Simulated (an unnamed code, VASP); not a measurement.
**CdTe in VASP and in the unnamed code**

```
CELL_PARAMETERS angstrom
0.00000 3.19062 3.19062
3.19062 0.00000 3.19062
3.19062 3.19062 0.00000
ATOMIC_POSITIONS crystal
Cd 0.99458 0.00542 0.99458
Te 0.75478 0.74522 0.75478
```

Change from the starting cell: mode 6 frozen in at -0.035 Å, equal normal strain along x, y and z -0.0167.

Alike in both runs: task single point; functional PBEsol; k mesh 8 × 8 × 8; occupations gaussian, width 0.05 eV; no spin polarisation.

|  | VASP | unnamed code |
| --- | --- | --- |
| version | VASP 6.6.1 | unnamed code |
| potentials or method | VASP PAW PBE potentials, release 64 (Cd, Te), cutoff 500 eV | scalar-relativistic, plane waves, PAW |
| valence electrons in the cell | 18 | 36 |

VASP gave:

```
gap on the k mesh at the Fermi level (eV)                     : 0.76
least direct gap on the mesh (eV)                             : 0.76
pressure (GPa)                                                : 2.6
traceless stress, the component that is largest in VASP (GPa) : 1.24
rms of the force components (eV/Å)                            : 0.200
```

Which values does the unnamed code return?

gap on the k mesh at the Fermi level (eV): 0.75; least direct gap on the mesh (eV): 0.75; pressure (GPa): 2.4; traceless stress, the component that is largest in VASP (GPa): 1.21; rms of the force components (eV/Å): 0.196.

VASP's potentials were made for PBE, not for PBEsol, and the unnamed code warns of the same on its side. Atom by atom the forces differ by 0.004 eV/Å (rms over components). The functional is the same, so the differences come from potentials, cutoffs and numerics. VASP's potentials hold 18 valence electrons a cell and the unnamed code's 36, so a difference there can come from the potentials and not from the codes.

Neither program's run includes spin-orbit coupling.

Run times:

|  | VASP | unnamed code |
| --- | --- | --- |
| wall time | not given | 3.7 s |
| run on | 1 core | 1 thread |
| processor | Intel Xeon 6975P-C (Granite Rapids) | AMD EPYC 9R45 (Zen 5) |
| launch command | `mpirun -np 1 vasp_std > vasp.out` | `dft run input.yaml --threads 1 --pin off --max-ram 2048MiB --backend cpu --events-out ev --progress --plain --runs-dir out` |

Each time is that of a single run on a host shared with other jobs, which can slow it. A run may also have computed things that aren't shown. The unnamed code was a development build.
